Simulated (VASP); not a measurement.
# CuO (P-1) in VASP: single point with PBEsol

Aim: the single point of CuO with PBEsol.

Everything below comes from runs of VASP 6.6.1. Logs are shortened: lines on timing, memory, paths and dates and some standing lists are left out, and cuts for length are marked.

**1. The cell of the first run**

The typed cell holds 4 atoms: a = 2.880 Å, b = 2.880 Å, c = 5.176 Å, α = 89.81°, β = 89.81°, γ = 89.22°.

**2. Single point, PBEsol**

Contents of INCAR:

```
SYSTEM = CuO
PREC = Accurate
ENCUT = 820
EDIFF = 1E-6
ISMEAR = 0
SIGMA = 0.2
LREAL = .False.
LASPH = .True.
NELM = 120
ALGO = Normal
ISIF = 2
LWAVE = .False.
LCHARG = .False.
GGA = PS
NBANDS = 33
GGA_COMPAT = .False.
```

Contents of KPOINTS:

```
Automatic mesh
0
Gamma
  7 7 4
  0 0 0
```

Contents of POSCAR:

```
CuO
1.0
    2.8795009639      0.0000000000      0.0000000000
    0.0390727580      2.8792794796      0.0000000000
    0.0174953863      0.0172449008      5.1763391994
Cu O
2 2
Direct
    0.5000000000      0.0000000000      0.5000000000
    0.0000000000      0.5000000000      0.0000000000
    0.0015760300      0.9983282200      0.2501129000
    0.9984239700      0.0016717800      0.7498871000
```

Potentials or basis: VASP PAW PBE potentials, release 64 (Cu_sv_GW, O).

The run is started by

```bash
$ cat potpaw_PBE.64/Cu_sv_GW/POTCAR potpaw_PBE.64/O/POTCAR > POTCAR
$ mpirun -np 1 vasp_std > vasp.out
```

OUTCAR:

```text
SYSTEM = CuO
   PREC = Accurate
   ENCUT = 820
   EDIFF = 1E-6
   ISMEAR = 0
   LREAL = .False.
   LASPH = .True.
   NELM = 120
   ISIF = 2
   GGA = PS

 ion  position               nearest neighbor table
   1  0.500  0.000  0.500-   3 1.94   4 1.94   3 1.94   4 1.94
   2  0.000  0.500  0.000-   3 1.94   4 1.94   4 1.94   3 1.94
   3  0.002  0.998  0.250-   1 1.94   1 1.94   2 1.94   2 1.94
   4  0.998  0.002  0.750-   1 1.94   1 1.94   2 1.94   2 1.94

  LATTYP: Found a base centered monoclinic cell.
 ALAT       =    11.1169163425
 B/A-ratio  =     0.3638182808
 C/A-ratio  =     0.4656324948
 COS(beta)  =    -0.9295148209

  Lattice vectors:

 A1 = (   2.8620055776,  -0.0172449008,  -5.1763391994)
 A2 = (   0.0215773717,   2.8620345788,  -5.1763391994)
 A3 = (   0.0174953863,   0.0172449008,   5.1763391994)

Analysis of symmetry for initial positions (statically):
=====================================================================
 Subroutine PRICEL returns:
 Original cell was already a primitive cell.

 Routine SETGRP: Setting up the symmetry group for a
 base centered monoclinic supercell.

 Subroutine GETGRP returns: Found  2 space group operations
 (whereof  2 operations were pure point group operations)
 out of a pool of  4 trial point group operations.

The static configuration has the point symmetry S_2 .

Analysis of symmetry for dynamics (positions and initial velocities):
=====================================================================
 Subroutine PRICEL returns:
 Original cell was already a primitive cell.

 Routine SETGRP: Setting up the symmetry group for a
 base centered monoclinic supercell.

 Subroutine GETGRP returns: Found  2 space group operations
 (whereof  2 operations were pure point group operations)
 out of a pool of  4 trial point group operations.

The dynamic configuration has the point symmetry S_2 .

 Subroutine INISYM returns: Found  2 space group operations
 (whereof  2 operations are pure point group operations),
 and found     1 'primitive' translations

----------------------------------------------------------------------------------------

                                     Primitive cell

  volume of cell :      42.9164

  direct lattice vectors                    reciprocal lattice vectors
     2.879500964  0.000000000  0.000000000     0.347282398 -0.004712735 -0.001158071
     0.039072758  2.879279480  0.000000000     0.000000000  0.347309112 -0.001157055
     0.017495386  0.017244901  5.176339199     0.000000000  0.000000000  0.193186722

  length of vectors
     2.879500964  2.879544582  5.176397491     0.347316304  0.347311040  0.193186722

  position of ions in fractional coordinates (direct lattice)
     0.500000000  0.000000000  0.500000000
     1.000000000  0.500000000  0.000000000
     0.001576030  0.998328220  0.250112900
     0.998423970  0.001671780  0.749887100

  ion indices of the primitive-cell ions
   primitive index   ion index
                 1           1
                 2           2
                 3           3
                 4           4

----------------------------------------------------------------------------------------

 KPOINTS: Automatic mesh

Automatic generation of k-mesh.
 Grid dimensions read from file:
 generate k-points for:    7    7    4

 Generating k-lattice:

  Cartesian coordinates                     Fractional coordinates (reciprocal lattice)
     0.049611771 -0.000673248 -0.000165439     0.142857143 -0.000000000 -0.000000000
     0.000000000  0.049615587 -0.000165294     0.000000000  0.142857143  0.000000000
     0.000000000  0.000000000  0.048296680     0.000000000  0.000000000  0.250000000

  Length of vectors
     0.049616615  0.049615863  0.048296680

  Shift w.r.t. Gamma in fractional coordinates (k-lattice)
     0.000000000  0.000000000  0.000000000

 Subroutine IBZKPT returns following result:
 ===========================================

 Found     99 irreducible k-points:

 Following reciprocal coordinates:
            Coordinates               Weight
  0.000000  0.000000  0.000000      1.000000
  0.142857 -0.000000  0.000000      2.000000
  0.000000 -0.142857  0.000000      2.000000
  0.285714  0.000000  0.000000      2.000000
  0.000000 -0.285714  0.000000      2.000000
  0.428571  0.000000  0.000000      2.000000
[... 16 lines left out ...]
 -0.285714  0.285714 -0.000000      2.000000
  0.428571  0.428571 -0.000000      2.000000
 [... further k-points ...]
   k-points           NKPTS =     99   k-points in BZ     NKDIM =     99   number of bands    NBANDS=     33
   number of dos      NEDOS =    301   number of ions     NIONS =      4
   total plane-waves  NPLWV =  37632
   dimension x,y,z NGX =    28 NGY =   28 NGZ =   48
   dimension x,y,z NGXF=    56 NGYF=   56 NGZF=   96
   ions per type =               2   2
   NGX,Y,Z   is equivalent  to a cutoff of  16.17, 16.17, 15.42 a.u.
   NGXF,Y,Z  is equivalent  to a cutoff of  32.33, 32.33, 30.83 a.u.
 SYSTEM =  CuO
   PREC   = accura    normal or accurate (medium, high low for compatibility)
   ISTART =      0    job   : 0-new  1-cont  2-samecut
   ICHARG =      2    charge: 1-file 2-atom 10-const
   ISPIN  =      1    spin polarized calculation?
   LNONCOLLINEAR =      F non collinear calculations
   LSORBIT =      F    spin-orbit coupling
   LASPH  =      T    aspherical Exc in radial PAW
   ENCUT  =  820.0 eV  60.27 Ry    7.76 a.u.   6.72  6.72 12.09*2*pi/ulx,y,z
   NELM   =    120;   NELMIN=  2; NELMDL= -5     # of ELM steps
   EDIFF  = 0.1E-05   stopping-criterion for ELM
   LREAL  =      F    real-space projection
   EDIFFG = 0.1E-04   stopping-criterion for IOM
   NSW    =      0    number of steps for IOM
   IBRION =     -1    ionic relax: 0-MD 1-quasi-New 2-CG
   NFREE  =      0    steps in history (QN), initial steepest desc. (CG)
   ISIF   =      2    stress and relaxation
   ISYM   =      2    0-nonsym 1-usesym 2-fastsym
   POTIM  = 0.5000    time-step for ionic-motion
   TEBEG  =    0.0;   TEEND  =   0.0 temperature during run
   PSTRESS=    0.0 pullay stress
   NELECT =      50.0000    total number of electrons
   NUPDOWN=      -1.0000    fix difference up-down
   EMIN   =  10.00;   EMAX   =-10.00  energy-range for DOS
   EFERMI =   0.00;   METHOD = LEGACY
   ISMEAR =     0;   SIGMA  =   0.20  broadening in eV -4-tet -1-fermi 0-gaus
   EFERMI_NEDOS =   21; number of points for ismear=-14 and -15
   IALGO  =     38    algorithm
   IMIX   =      4    mixing-type and parameters
     AMIX     =   0.40;   BMIX     =  1.00
     AMIX_MAG =   1.60;   BMIX_MAG =  1.00
  volume/ion in A,a.u.               =      10.73        72.40
  Fermi-wavevector in a.u.,A,eV,Ry     =   1.722623  3.255285 40.374336  2.967430
  Thomas-Fermi vector in A             =   2.798653
   LORBIT       =      0    0 simple, 1 ext, 2 COOP (PROOUT), +10 PAW based schemes
   GGA     = PS    functional components
   LHFCALC =     F    Hartree Fock is set to
   AEXX    =    0.0000 exact exchange contribution
   IVDW    =     0    specifies the selected vdW correction
   LEPSILON=     F    determine dielectric tensor
   LRPA    =     F    only Hartree local field effects (RPA)
 non-spin polarized calculation
 Gauss-broadening in eV      SIGMA  =   0.20
  energy-cutoff  :      820.00
  volume of cell :       42.92
 maximum number of plane-waves:      2306
   NGX = 13   NGY = 13   NGZ = 25

 number of electron      50.0000025 magnetization

 Free energy of the ion-electron system (eV)
  ---------------------------------------------------
  ext. energy  EPLUGINS =         0.00000000
  ---------------------------------------------------
  free energy    TOTEN  =       -21.69117346 eV

  energy without entropy =      -21.65467401  energy(sigma->0) =      -21.67292374

 E-fermi :   5.1393     XC(G=0): -12.1325

 val. band max:        5.1127337573   @ k =   0.1429  -0.0000   0.2500
 cond. band min:       5.1579198668   @ k =  -0.2857   0.1429   0.5000
 fundamental gap:      0.0451861095
 Fermi energy:         5.1392904227

 k-point     1 :       0.0000    0.0000    0.0000
  band No.  band energies     occupation
      1    -107.3597      2.00000
      2    -107.3558      2.00000
      3     -65.0002      2.00000
      4     -64.9957      2.00000
      5     -64.9660      2.00000
      6     -64.9585      2.00000
[... 25 lines left out ...]
     32      19.7966      0.00000
     33      20.1070      0.00000

 k-point     2 :       0.1429   -0.0000    0.0000
  band No.  band energies     occupation
      1    -107.3595      2.00000
      2    -107.3556      2.00000
      3     -65.0031      2.00000
      4     -64.9955      2.00000
      5     -64.9654      2.00000
      6     -64.9586      2.00000
[... 25 lines left out ...]
     32      20.1021      0.00000
     33      20.3189      0.00000

 k-point     3 :       0.0000   -0.1429    0.0000
  band No.  band energies     occupation
      1    -107.3596      2.00000
      2    -107.3556      2.00000
      3     -65.0001      2.00000
      4     -64.9985      2.00000
      5     -64.9655      2.00000
      6     -64.9585      2.00000
[... 25 lines left out ...]
     32      20.0928      0.00000
     33      20.3208      0.00000

 k-point     4 :       0.2857    0.0000    0.0000
  band No.  band energies     occupation
      1    -107.3592      2.00000
      2    -107.3553      2.00000
      3     -65.0095      2.00000
      4     -64.9951      2.00000
      5     -64.9641      2.00000
      6     -64.9588      2.00000
[... 25 lines left out ...]
     32      19.6079      0.00000
     33      20.6248      0.00000

 k-point     5 :       0.0000   -0.2857    0.0000
  band No.  band energies     occupation
      1    -107.3592      2.00000
      2    -107.3552      2.00000
      3     -65.0049      2.00000
      4     -64.9997      2.00000
      5     -64.9645      2.00000
      6     -64.9584      2.00000
[... 604 lines left out ...]
 k-point    22 :      -0.2857    0.4286   -0.0000
  band No.  band energies     occupation
      1    -107.3584      2.00000
      2    -107.3545      2.00000
      3     -65.0101      2.00000
      4     -65.0078      2.00000
      5     -64.9626      2.00000
      6     -64.9579      2.00000
[... 25 lines left out ...]
     32      17.3217      0.00000
     33      18.9997      0.00000

 k-point    23 :      -0.2857    0.2857   -0.0000
  band No.  band energies     occupation
      1    -107.3587      2.00000
      2    -107.3548      2.00000
      3     -65.0090      2.00000
      4     -65.0041      2.00000
      5     -64.9631      2.00000
      6     -64.9583      2.00000
[... 25 lines left out ...]
     32      16.8156      0.00000
     33      20.2545      0.00000

 k-point    24 :       0.4286    0.4286   -0.0000
  band No.  band energies     occupation
      1    -107.3582      2.00000
      2    -107.3543      2.00000
      3     -65.0140      2.00000
      4     -65.0087      2.00000
      5     -64.9620      2.00000
      6     -64.9576      2.00000
[... 25 lines left out ...]
     32      16.0094      0.00000
     33      17.2680      0.00000

 [... further k-points ...]
[... 5 lines left out ...]
  --------------------------------------------------------------------------------------
  -------------------------------------------------------------------------------------
  Total       -0.3166768     -0.3274790     -1.3167790     -0.0231514     -0.0010721     -0.0043548
  in kB      -11.8223292    -12.2256011    -49.1586221     -0.8642994     -0.0400258     -0.1625763
  external PRESSURE =     -24.4021841 kB  Pullay stress =       0.0000000 kB

 VOLUME and BASIS-vectors are now :
 -----------------------------------------------------------------------------
  energy-cutoff  :      820.00
  volume of cell :       42.92
      direct lattice vectors                 reciprocal lattice vectors
     2.879500964  0.000000000  0.000000000     0.347282398 -0.004712735 -0.001158071
     0.039072758  2.879279480  0.000000000     0.000000000  0.347309112 -0.001157055
     0.017495386  0.017244901  5.176339199     0.000000000  0.000000000  0.193186722

 POSITION                                       TOTAL-FORCE (eV/Angst)
 -----------------------------------------------------------------------------------
      1.44850      0.00862      2.58817         0.000000     -0.000000      0.000000
      0.01954      1.43964      0.00000         0.000000      0.000000      0.000000
      0.04792      2.87878      1.29467        -0.006061      0.007623     -0.009650
      2.88815      0.01775      3.88167         0.006061     -0.007623      0.009650
 -----------------------------------------------------------------------------------
    total drift:                                0.000000      0.000000      0.000000

  FREE ENERGIE OF THE ION-ELECTRON SYSTEM (eV)
  ---------------------------------------------------
  free  energy   TOTEN  =       -21.6911734622 eV

  energy  without entropy=      -21.6546740103  energy(sigma->0) =      -21.67292374
```

It took 9.8 min on 1 thread of AMD EPYC 7R43 (Zen 3), shared host; peak memory 0.35 GiB.

What came out:

* Free energy: -21.6912 eV
* Pressure: -2.4 GPa
* Largest force: 0.014 eV/Å
* Band gap on the k mesh: zero (bands 25 and 26 overlap by 1.13 eV)

Forces in eV/Å, atoms in the order of the input:
```
Cu   0.000  0.000  0.000
Cu   0.000  0.000  0.000
O   -0.006  0.008 -0.010
O    0.006 -0.008  0.010
```

Levels at points of the mesh, in eV from the Fermi level:
| k point | band 23 | band 24 | band 25 | band 26 | band 27 | band 28 |
| --- | --- | --- | --- | --- | --- | --- |
| (0.00, 0.00, 0.00) | -2.34 | -2.04 | 0.66 | 0.69 | 1.40 | 6.01 |
| (0.00, 0.00, 0.50) | -1.56 | -1.56 | 0.08 | 0.09 | 3.48 | 3.49 |

Caveat: the PAW data sets were made with another functional, which shifts forces and pressure a little; semilocal functionals often make such compounds metallic where correlation or magnetic order opens a gap, which also shifts bond lengths.

The gap in the log of VASP goes by the Fermi energy; the results here count the filled bands.